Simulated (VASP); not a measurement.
Runs of VASP 6.6.1 on LaN. The structure is that of space group F-43m (No. 216), or close to it. The cells are those of the table. 

```tsv
level	cell	cutoff (eV)	gap on the mesh (eV)	pressure (GPa)
revPBE	a = 3.963 Å, angles 60.0°, 2 atoms	600	(b)	1.6
r2SCAN	a = 3.989 Å, angles 60.0°, 2 atoms	660	(a)	-1.9
r2SCAN	a = 3.967 Å, angles 60.0°, 2 atoms	660	1.53	-0.5
r2SCAN	a = 3.937 Å, angles 60.0°, 2 atoms	660	1.54	1.7
```

Alike in all rows: task single point; potentials or basis VASP PAW PBE potentials, release 64 (La, N); no spin polarisation; k mesh 8 × 8 × 8; smearing gaussian 0.05 eV.

**Question.** Estimate the missing entries.

**Answer.** (a) 1.51; (b) 1.31.

Caveats: the PAW data sets were made with another functional, which shifts forces and pressure a little; spin-orbit coupling is left out, which moves the levels of the heavy elements.

A k mesh can miss the band edges, and the runs leave out spin-orbit coupling on La.

Wall times with 2 atoms in the input: revPBE single point, 21 s; r2SCAN single point (3 runs), 2.1 to 3.3 min each. They ran on one MPI rank of AMD EPYC (Zen 3) or Intel Xeon 8481C. The times give a sense of scale, and aren't a controlled comparison. The hosts were shared, so the times are rough.
